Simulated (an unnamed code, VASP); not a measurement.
# GaN in VASP and in the unnamed code

```
Ga N
1.0
     4.54848    0.00000    0.00000
     0.00000   -4.54848    0.00000
     0.00000    0.00000   -4.54848
Ga N
4 4
Direct
  0.89619 0.00115 0.98141
  0.47576 0.51545 0.98408
  0.56334 0.90834 0.41855
  0.05619 0.49886 0.46784
  0.85589 0.74859 0.73604
  0.28071 0.26158 0.84726
  0.25791 0.76017 0.32021
  0.61400 0.30586 0.24461
```

Change from the starting cell: all atoms moved at random (sigma 0.3 Å a component).

Alike in both runs: task single point; functional PBE; k mesh 6 × 6 × 6; occupations gaussian, width 0.05 eV; no spin polarisation.

```csv
,VASP,unnamed code
version,VASP 6.6.1,unnamed code
potentials or method,"VASP PAW PBE potentials, release 64 (Ga_d, N), cutoff 520 eV","scalar-relativistic, plane waves, PAW"
valence electrons in the cell,72,72
```

The unnamed code gave:

```
gap on the k mesh at the Fermi level (eV) : none
rms of the force components (eV/Å)        : 5.835
```

What did VASP give for the same quantities?

gap on the k mesh at the Fermi level (eV): none; rms of the force components (eV/Å): 5.708.

Atom by atom the forces differ by 0.135 eV/Å (rms over components). A gap of «none» marks a metal or a gap that the smearing closes.

Time and hardware:

|  | VASP | unnamed code |
| --- | --- | --- |
| wall time | not given | 20 s |
| run on | 1 core | 1 thread |
| processor | AMD EPYC 9R14 (Zen 4) | Intel Xeon 6975P-C (Granite Rapids) |
| launch command | `mpirun -np 1 vasp_std > vasp.out` | `dft run input.yaml --threads 1 --pin off --max-ram 2560MiB --backend cpu --events-out ev --progress --plain --runs-dir out` |

Each run was timed once on a shared host, so it is rough. A run may also have computed things that aren't shown. The unnamed code was a development build.
